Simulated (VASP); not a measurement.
# LaNbO (P4/mmm) in VASP: a series of runs

LaNbO is run at these levels: PBE; tasks: single point, relaxation of cell and atoms.

All numbers are computed with VASP 6.6.1; they aren't measurements. Logs are shortened: lines on timing, memory, paths and dates and some standing lists are left out, and cuts for length are marked.

### 1 The cell of the first run

The structure is tetragonal, space group P4/mmm (No. 123). Conventional cell: a = 3.690 Å, b = 3.690 Å, c = 4.157 Å, α = 90.00°, β = 90.00°, γ = 90.00°. Within 3.4 Å of La (site symmetry 4/mmm) lie 4 O at 2.61 Å and 8 Nb at 3.34 Å. Nb (site symmetry 4/mmm) has 2 O at 2.08 Å within 2.8 Å. O (site symmetry 4/mmm) has 2 Nb at 2.08 Å and 4 La at 2.61 Å within 2.8 Å.

The cell was generated, and may not be a known phase.

### 2 Single point, PBE

INCAR reads:

```
SYSTEM = LaNbO
PREC = Accurate
ENCUT = 600
EDIFF = 1E-6
ISMEAR = 0
SIGMA = 0.2
LREAL = .FALSE.
LASPH = .TRUE.
NELM = 200
ALGO = Normal
ISIF = 2
LWAVE = .FALSE.
LCHARG = .FALSE.
GGA = PE
NBANDS = 22
GGA_COMPAT = .FALSE.
LMAXMIX = 6
```

KPOINTS reads:

```
regular mesh
0
G
  5 5 5
  0 0 0
```

POSCAR reads:

```
LaNbO
1.0
    3.6901076392      0.0000000000      0.0000000000
    0.0000000000      3.6901076392      0.0000000000
    0.0000000000      0.0000000000      4.1565692415
La Nb O
1 1 1
Direct
    0.5000000000      0.5000000000      0.0000000000
    0.0000000000      0.0000000000      0.5000000000
    0.0000000000      0.0000000000      0.0000000000
```

Potentials or basis: VASP PAW PBE potentials, release 64 (La, Nb_sv, O).

Command:

```bash
> cat potpaw_PBE.64/La/POTCAR potpaw_PBE.64/Nb_sv/POTCAR potpaw_PBE.64/O/POTCAR > POTCAR
> mpirun -np 1 vasp_std > vasp.out
```

OUTCAR:

```text
SYSTEM = LaNbO
   PREC = Accurate
   ENCUT = 600
   EDIFF = 1E-6
   ISMEAR = 0
   LREAL = .FALSE.
   LASPH = .TRUE.
   NELM = 200
   ISIF = 2
   GGA = PE

 ion  position               nearest neighbor table
   1  0.500  0.500  0.000-   3 2.61   3 2.61   3 2.61   3 2.61   2 3.34   2 3.34   2 3.34   2 3.34
                             2 3.34   2 3.34   2 3.34   2 3.34
   2  0.000  0.000  0.500-   3 2.08   3 2.08   1 3.34   1 3.34   1 3.34   1 3.34   1 3.34   1 3.34
                             1 3.34   1 3.34
   3  0.000  0.000  0.000-   2 2.08   2 2.08   1 2.61   1 2.61   1 2.61   1 2.61

  LATTYP: Found a simple tetragonal cell.
 ALAT       =     3.6901076392
 C/A-ratio  =     1.1264086709

  Lattice vectors:

 A1 = (   3.6901076392,   0.0000000000,   0.0000000000)
 A2 = (   0.0000000000,   3.6901076392,   0.0000000000)
 A3 = (   0.0000000000,   0.0000000000,   4.1565692415)

Analysis of symmetry for initial positions (statically):
=====================================================================
 Subroutine PRICEL returns:
 Original cell was already a primitive cell.

 Routine SETGRP: Setting up the symmetry group for a
 simple tetragonal supercell.

 Subroutine GETGRP returns: Found 16 space group operations
 (whereof 16 operations were pure point group operations)
 out of a pool of 16 trial point group operations.

The static configuration has the point symmetry D_4h.

Analysis of symmetry for dynamics (positions and initial velocities):
=====================================================================
 Subroutine PRICEL returns:
 Original cell was already a primitive cell.

 Routine SETGRP: Setting up the symmetry group for a
 simple tetragonal supercell.

 Subroutine GETGRP returns: Found 16 space group operations
 (whereof 16 operations were pure point group operations)
 out of a pool of 16 trial point group operations.

The dynamic configuration has the point symmetry D_4h.

 Subroutine INISYM returns: Found 16 space group operations
 (whereof 16 operations are pure point group operations),
 and found     1 'primitive' translations

----------------------------------------------------------------------------------------

                                     Primitive cell

  volume of cell :      56.5996

  direct lattice vectors                    reciprocal lattice vectors
     3.690107639  0.000000000  0.000000000     0.270994805  0.000000000  0.000000000
     0.000000000  3.690107639  0.000000000     0.000000000  0.270994805  0.000000000
     0.000000000  0.000000000  4.156569241     0.000000000  0.000000000  0.240583025

  length of vectors
     3.690107639  3.690107639  4.156569241     0.270994805  0.270994805  0.240583025

  position of ions in fractional coordinates (direct lattice)
     0.500000000  0.500000000  0.000000000
     0.000000000  0.000000000  0.500000000
     0.000000000  0.000000000  0.000000000

  ion indices of the primitive-cell ions
   primitive index   ion index
                 1           1
                 2           2
                 3           3

----------------------------------------------------------------------------------------

 KPOINTS: regular mesh

Automatic generation of k-mesh.
 Grid dimensions read from file:
 generate k-points for:    5    5    5

 Generating k-lattice:

  Cartesian coordinates                     Fractional coordinates (reciprocal lattice)
     0.054198961  0.000000000  0.000000000     0.200000000  0.000000000  0.000000000
     0.000000000  0.054198961  0.000000000     0.000000000  0.200000000  0.000000000
     0.000000000  0.000000000  0.048116605     0.000000000  0.000000000  0.200000000

  Length of vectors
     0.054198961  0.054198961  0.048116605

  Shift w.r.t. Gamma in fractional coordinates (k-lattice)
     0.000000000  0.000000000  0.000000000

 Subroutine IBZKPT returns following result:
 ===========================================

 Found     18 irreducible k-points:

 Following reciprocal coordinates:
            Coordinates               Weight
  0.000000  0.000000  0.000000      1.000000
  0.200000  0.000000  0.000000      4.000000
  0.400000  0.000000  0.000000      4.000000
  0.200000  0.200000  0.000000      4.000000
  0.400000  0.200000  0.000000      8.000000
  0.400000  0.400000  0.000000      4.000000
[... 10 lines left out ...]
  0.400000  0.200000  0.400000     16.000000
  0.400000  0.400000  0.400000      8.000000
   k-points           NKPTS =     18   k-points in BZ     NKDIM =     18   number of bands    NBANDS=     22
   number of dos      NEDOS =    301   number of ions     NIONS =      3
   total plane-waves  NPLWV =  32400
   dimension x,y,z NGX =    30 NGY =   30 NGZ =   36
   dimension x,y,z NGXF=    60 NGYF=   60 NGZF=   72
   ions per type =               1   1   1
   NGX,Y,Z   is equivalent  to a cutoff of  13.52, 13.52, 14.40 a.u.
   NGXF,Y,Z  is equivalent  to a cutoff of  27.03, 27.03, 28.80 a.u.
 SYSTEM =  LaNbO
   PREC   = accura    normal or accurate (medium, high low for compatibility)
   ISTART =      0    job   : 0-new  1-cont  2-samecut
   ICHARG =      2    charge: 1-file 2-atom 10-const
   ISPIN  =      1    spin polarized calculation?
   LNONCOLLINEAR =      F non collinear calculations
   LSORBIT =      F    spin-orbit coupling
   LASPH  =      T    aspherical Exc in radial PAW
   ENCUT  =  600.0 eV  44.10 Ry    6.64 a.u.   7.37  7.37  8.30*2*pi/ulx,y,z
   NELM   =    200;   NELMIN=  2; NELMDL= -5     # of ELM steps
   EDIFF  = 0.1E-05   stopping-criterion for ELM
   LREAL  =      F    real-space projection
   EDIFFG = 0.1E-04   stopping-criterion for IOM
   NSW    =      0    number of steps for IOM
   IBRION =     -1    ionic relax: 0-MD 1-quasi-New 2-CG
   NFREE  =      0    steps in history (QN), initial steepest desc. (CG)
   ISIF   =      2    stress and relaxation
   ISYM   =      2    0-nonsym 1-usesym 2-fastsym
   POTIM  = 0.5000    time-step for ionic-motion
   TEBEG  =    0.0;   TEEND  =   0.0 temperature during run
   PSTRESS=    0.0 pullay stress
   NELECT =      30.0000    total number of electrons
   NUPDOWN=      -1.0000    fix difference up-down
   EMIN   =  10.00;   EMAX   =-10.00  energy-range for DOS
   EFERMI =   0.00;   METHOD = LEGACY
   ISMEAR =     0;   SIGMA  =   0.20  broadening in eV -4-tet -1-fermi 0-gaus
   EFERMI_NEDOS =   21; number of points for ismear=-14 and -15
   IALGO  =     38    algorithm
   IMIX   =      4    mixing-type and parameters
     AMIX     =   0.40;   BMIX     =  1.00
     AMIX_MAG =   1.60;   BMIX_MAG =  1.00
  volume/ion in A,a.u.               =      18.87       127.32
  Fermi-wavevector in a.u.,A,eV,Ry     =   1.324883  2.503666 23.882513  1.755315
  Thomas-Fermi vector in A             =   2.454385
   LORBIT       =      0    0 simple, 1 ext, 2 COOP (PROOUT), +10 PAW based schemes
   GGA     = PE    functional components
   LHFCALC =     F    Hartree Fock is set to
   AEXX    =    0.0000 exact exchange contribution
   IVDW    =     0    specifies the selected vdW correction
   LEPSILON=     F    determine dielectric tensor
   LRPA    =     F    only Hartree local field effects (RPA)
 non-spin polarized calculation
 Gauss-broadening in eV      SIGMA  =   0.20
  energy-cutoff  :      600.00
  volume of cell :       56.60
 maximum number of plane-waves:      1909
 NGX is ok and might be reduce to    30

 number of electron      29.9999997 magnetization

 Free energy of the ion-electron system (eV)
  ---------------------------------------------------
  ext. energy  EPLUGINS =         0.00000000
  ---------------------------------------------------
  free energy    TOTEN  =       -24.48158785 eV

  energy without entropy =      -24.41579309  energy(sigma->0) =      -24.44869047

 E-fermi :   9.9625     XC(G=0): -11.1705

 val. band max:        9.9284787493   @ k =   0.4000   0.0000   0.2000
 cond. band min:       9.9896078266   @ k =   0.2000   0.0000   0.2000
 fundamental gap:      0.0611290772
 Fermi energy:         9.9624903296

 k-point     1 :       0.0000    0.0000    0.0000
  band No.  band energies     occupation
      1     -45.3784      2.00000
      2     -22.4887      2.00000
      3     -21.7732      2.00000
      4     -21.3069      2.00000
      5     -21.3069      2.00000
      6     -10.5813      2.00000
[... 14 lines left out ...]
     21      12.5098      0.00000
     22      12.5901      0.00000

 k-point     2 :       0.2000    0.0000    0.0000
  band No.  band energies     occupation
      1     -45.3770      2.00000
      2     -22.4663      2.00000
      3     -21.7698      2.00000
      4     -21.3124      2.00000
      5     -21.3042      2.00000
      6     -10.8149      2.00000
[... 14 lines left out ...]
     21      12.6051      0.00000
     22      12.6261      0.00000

 k-point     3 :       0.4000    0.0000    0.0000
  band No.  band energies     occupation
      1     -45.3748      2.00000
      2     -22.4324      2.00000
      3     -21.7644      2.00000
      4     -21.3170      2.00000
      5     -21.2998      2.00000
      6     -11.1736      2.00000
[... 14 lines left out ...]
     21      12.6679      0.00000
     22      12.7770      0.00000

 k-point     4 :       0.2000    0.2000    0.0000
  band No.  band energies     occupation
      1     -45.3756      2.00000
      2     -22.4356      2.00000
      3     -21.7667      2.00000
      4     -21.3311      2.00000
      5     -21.3022      2.00000
      6     -10.8937      2.00000
[... 14 lines left out ...]
     21      12.5440      0.00000
     22      12.7823      0.00000

 k-point     5 :       0.4000    0.2000    0.0000
  band No.  band energies     occupation
      1     -45.3734      2.00000
      2     -22.3869      2.00000
      3     -21.7617      2.00000
      4     -21.3394      2.00000
      5     -21.3184      2.00000
      6     -11.0465      2.00000
[... 14 lines left out ...]
     21      12.6736      0.00000
     22      12.7037      0.00000

 k-point     6 :       0.4000    0.4000    0.0000
  band No.  band energies     occupation
      1     -45.3712      2.00000
      2     -22.3087      2.00000
      3     -21.7572      2.00000
      4     -21.3702      2.00000
      5     -21.3571      2.00000
      6     -10.8178      2.00000
[... 14 lines left out ...]
     21      12.5695      0.00000
     22      12.5715      0.00000

 k-point     7 :       0.0000    0.0000    0.2000
  band No.  band energies     occupation
      1     -45.3777      2.00000
      2     -22.5430      2.00000
      3     -21.7548      2.00000
      4     -21.3050      2.00000
      5     -21.3050      2.00000
      6     -10.3165      2.00000
[... 174 lines left out ...]
      6     -10.1016      2.00000
[... 14 lines left out ...]
     21      12.6376      0.00000
     22      12.7277      0.00000

 k-point    15 :       0.4000    0.0000    0.4000
  band No.  band energies     occupation
      1     -45.3730      2.00000
      2     -22.3949      2.00000
      3     -21.8800      2.00000
      4     -21.3670      2.00000
      5     -21.2958      2.00000
      6     -10.4735      2.00000
[... 14 lines left out ...]
     21      12.5651      0.00000
     22      12.6455      0.00000

 k-point    16 :       0.2000    0.2000    0.4000
  band No.  band energies     occupation
      1     -45.3739      2.00000
      2     -22.4834      2.00000
      3     -21.8079      2.00000
      4     -21.3255      2.00000
      5     -21.3243      2.00000
      6     -10.1789      2.00000
[... 14 lines left out ...]
     21      12.5434      0.00000
     22      12.6685      0.00000

 k-point    17 :       0.4000    0.2000    0.4000
  band No.  band energies     occupation
      1     -45.3716      2.00000
      2     -22.3543      2.00000
      3     -21.8827      2.00000
      4     -21.3655      2.00000
      5     -21.3217      2.00000
      6     -10.3387      2.00000
[... 14 lines left out ...]
     21      12.5010      0.00000
     22      12.5161      0.00000

 k-point    18 :       0.4000    0.4000    0.4000
  band No.  band energies     occupation
      1     -45.3695      2.00000
      2     -22.2841      2.00000
      3     -21.8903      2.00000
      4     -21.3635      2.00000
      5     -21.3630      2.00000
      6     -10.0873      2.00000
[... 14 lines left out ...]
     21      12.3693      0.00000
     22      12.5918      0.00000

------------------------ aborting loop because EDIFF is reached ----------------------------------------

  FORCE on cell =-STRESS in cart. coord.  units (eV):
  Direction    XX          YY          ZZ          XY          YZ          ZX
  --------------------------------------------------------------------------------------
  -------------------------------------------------------------------------------------
  Total       -0.2149364     -0.2149364     -0.1615196      0.0000000      0.0000000      0.0000000
  in kB       -6.0842548     -6.0842548     -4.5721732      0.0000000      0.0000000      0.0000000
  external PRESSURE =      -5.5802276 kB  Pullay stress =       0.0000000 kB

 VOLUME and BASIS-vectors are now :
 -----------------------------------------------------------------------------
  energy-cutoff  :      600.00
  volume of cell :       56.60
      direct lattice vectors                 reciprocal lattice vectors
     3.690107639  0.000000000  0.000000000     0.270994805  0.000000000  0.000000000
     0.000000000  3.690107639  0.000000000     0.000000000  0.270994805  0.000000000
     0.000000000  0.000000000  4.156569241     0.000000000  0.000000000  0.240583025

 POSITION                                       TOTAL-FORCE (eV/Angst)
 -----------------------------------------------------------------------------------
      1.84505      1.84505      0.00000         0.000000      0.000000      0.000000
      0.00000      0.00000      2.07828         0.000000      0.000000      0.000000
      0.00000      0.00000      0.00000         0.000000      0.000000      0.000000
 -----------------------------------------------------------------------------------
    total drift:                                0.000000      0.000000      0.000000

  FREE ENERGIE OF THE ION-ELECTRON SYSTEM (eV)
  ---------------------------------------------------
  free  energy   TOTEN  =       -24.4815878470 eV

  energy  without entropy=      -24.4157930945  energy(sigma->0) =      -24.44869047
```

Run time: 44 s. Hardware: 1 thread of Intel Xeon 8481C, shared host; peak memory 0.21 GiB.

What came out:

```
Free energy            : -24.4816 eV
Pressure               : -0.6 GPa
Band gap on the k mesh : zero (bands 15 and 16 overlap by 1.22 eV)
```

Caveat: spin-orbit coupling is left out, which moves the levels of the heavy elements.

### 3 Relaxation of cell and atoms, PBE

This run uses another cell than the first one, of 18.01 Å³/atom.

INCAR reads:

```
SYSTEM = LaNbO
ALGO = Normal ; EDIFF = 1E-7
EDIFFG = -0.08 ; ENCUT = 600
GGA = PE ; GGA_COMPAT = .False.
IBRION = 2 ; ISIF = 3
ISMEAR = 0 ; LASPH = .True.
LCHARG = .False. ; LMAXMIX = 6
LREAL = .False. ; LWAVE = .False.
NELM = 200 ; NELMIN = 4
NSW = 36 ; PREC = Accurate
SIGMA = 0.2
```

KPOINTS reads:

```
k-points
0
Gamma
  5 5 5
  0 0 0
```

POSCAR reads:

```
LaNbO
1.0
    3.8025393000      0.0000000000      0.0000000000
    0.0000000000      3.8025393000      0.0000000000
    0.0000000000      0.0000000000      3.7358962200
La Nb O
1 1 1
Direct
    0.5000000000      0.5000000000      0.0000000000
    0.0000000000      0.0000000000      0.5000000000
    0.5000000000      0.5000000000      0.5000000000
```

Potentials or basis: VASP PAW PBE potentials, release 64 (La, Nb_sv, O).

Command:

```bash
> cat potpaw_PBE.64/La/POTCAR potpaw_PBE.64/Nb_sv/POTCAR potpaw_PBE.64/O/POTCAR > POTCAR
> mpirun -np 1 vasp_std > vasp.out
```

Wall time 7.4 min (1 thread of Intel Xeon (Emerald Rapids), shared host); peak memory 0.21 GiB.

The run converged. Its results:

```
Free energy                           : -23.6338 eV
Relaxed volume                        : 16.93 Å³/atom
Relaxed cell                          : a = 3.135 Å, b = 3.135 Å, c = 5.168 Å, α = 90.00°, β = 90.00°, γ = 90.00°
Space group after relaxing (to 0.1 Å) : P4/mmm (No. 123)
Pressure after relaxing               : 0.0 GPa
Band gap on the k mesh                : zero (bands 15 and 16 overlap by 1.31 eV)
```

Final structure:
```yaml
crystal:
  lattice:
    - [3.13505, 0.00000, 0.00000]
    - [0.00000, 3.13505, 0.00000]
    - [0.00000, 0.00000, 5.16805]
  atoms:
    - { symbol: La, position: [0.50000, 0.50000, 0.00000] }
    - { symbol: Nb, position: [0.00000, 0.00000, 0.50000] }
    - { symbol: O, position: [0.50000, 0.50000, 0.50000] }
```

Levels at points of the mesh, in eV from the Fermi level:
```tsv
k point	band 12	band 13	band 14	band 15	band 16	band 17	band 18	band 19
(0.00, 0.00, 0.00)	-5.17	-3.47	-3.21	-0.47	0.18	0.18	1.11	1.16
```

Caveat: a cell axis changed by over 15 % at a fixed basis, so the end point is rough; spin-orbit coupling is left out, which moves the levels of the heavy elements.

[end of part 1 of 2]

The gap in the log of VASP goes by the Fermi energy; the results here count the filled bands.